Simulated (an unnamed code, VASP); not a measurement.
# GaSb in VASP and in the unnamed code

INCAR

```
SYSTEM = GaSb
PREC = Accurate ; ENCUT = 520
EDIFF = 1E-7 ; ISMEAR = 0
SIGMA = 0.02 ; LREAL = .FALSE.
LASPH = .TRUE. ; NELM = 60
ALGO = Normal ; ISIF = 2
LWAVE = .FALSE. ; LCHARG = .FALSE.
GGA = PS ; NBANDS = 16
```

Contents of KPOINTS:

```
regular mesh
0
G
  3 3 3
  0 0 0
```

File POSCAR:

```
GaSb
1.0
   -0.0043400000      3.0685300000      3.0725500000
    3.0814400000      0.0152100000      3.0530000000
    3.0687600000      3.0363000000      0.0278900000
Ga Sb
1 1
Direct
    0.9957627189     -0.0006909618      0.9996181868
    0.2385500000      0.2593200000      0.2509600000
```

Input for the unnamed code:

```yaml
crystal:
  lattice:
    - [-0.00434, 3.06853, 3.07255]
    - [3.08144, 0.01521, 3.053]
    - [3.06876, 3.0363, 0.02789]
  atoms:
    - { symbol: Ga, position: [0.9957627188523253, -0.0006909617551087723, 0.9996181867563712] }
    - { symbol: Sb, position: [0.23855, 0.25932, 0.25096] }
basis:
  ecutwfc: 540.0
  xc_grid: 2
kpoints:
  mp_grid:
    grid: [3, 3, 3]
hamiltonian:
  xc: pbesol
scf:
  convergence:
    dr2_threshold: 1.0e-09
  occupations:
    method: gaussian
    width: 0.02
output:
  forces: true
  stress: true
```

Alike in both runs: task single point; functional PBEsol; k mesh 3 × 3 × 3; occupations gaussian, width 0.02 eV; no spin polarisation.

|  | VASP | unnamed code |
| --- | --- | --- |
| version | VASP 6.6.1 | unnamed code |
| potentials or method | VASP PAW PBE potentials, release 64 (Ga_d, Sb), cutoff 520 eV | plane waves, PAW |
| valence electrons in the cell | 18 | 28 |

The unnamed code gave:

```
pressure (GPa)                                                : 2.3
traceless stress, the component that is largest in VASP (GPa) : -1.60
rms of the force components (eV/Å)                            : 0.148
```

Problem. Which values does VASP return?

Solution. Pressure (GPa): 2.4; traceless stress, the component that is largest in VASP (GPa): -1.60; rms of the force components (eV/Å): 0.151.

VASP's potentials were made for PBE, not for PBEsol. Atom by atom the forces differ by 0.004 eV/Å (rms over components). VASP's potentials hold 18 valence electrons a cell and the unnamed code's 28, so a difference there can come from the potentials and not from the codes. The unnamed code's warnings: stress scf threshold loose.

The k mesh is coarse, so the values compare programs but aren't converged. Spin-orbit coupling is off throughout.
